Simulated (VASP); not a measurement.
CaSn3N2, 12 atoms in the cell. It takes space group Pmmn (No. 59, orthorhombic). The conventional cell has a = 3.439 Å, b = 11.452 Å, c = 5.958 Å, α = 90.00°, β = 90.00°, γ = 90.00°. Ca (site symmetry mm2) has 4 N at 2.49 Å and 10 Sn at 3.32 to 3.63 Å and 2 Ca at 3.44 Å within 3.7 Å. Within 3.0 Å of Sn (site symmetry m) lie 3 N at 2.30 to 2.44 Å. Within 3.7 Å of Sn (site symmetry mm2) lie 2 N at 2.51 Å and 8 Sn at 3.34 to 3.64 Å and 4 Ca at 3.35 to 3.53 Å. Within 3.0 Å of N (site symmetry m) lie 4 Sn at 2.30 to 2.51 Å and 2 Ca at 2.49 Å. The cell was generated, and may not be a known phase.

| Property | Result |
| --- | --- |
| Program | VASP 6.6.1 |
| Task | single point |
| Functional | PBE |
| Potentials or basis | VASP PAW PBE potentials, release 64 (Ca_sv, Sn_d, N) |
| Cutoff | 520 eV |
| k mesh | 4 × 2 × 4 |
| Occupations | gaussian, width 0.1 eV |
| Spin | no spin polarisation |
| Dipole correction | no |
| Further INCAR settings | ALGO = Normal; EDIFF = 1e-06; NBANDS = 74 |

Potentials or basis: VASP PAW PBE potentials, release 64 (Ca_sv, Sn_d, N).

Command:

```sh
$ cat potpaw_PBE.64/Ca_sv/POTCAR potpaw_PBE.64/Sn_d/POTCAR potpaw_PBE.64/N/POTCAR > POTCAR
$ mpirun -np 1 vasp_std > vasp.out
```

Hardware: 1 thread of Intel(R) Xeon(R) 6975P-C (Granite Rapids) (shared host).

How long does it take, and how much memory?

It took 3.4 min on 1 thread of Intel(R) Xeon(R) 6975P-C (Granite Rapids) (shared host), peak memory 0.48 GiB. Counts: scf iterations 17, k points 18.
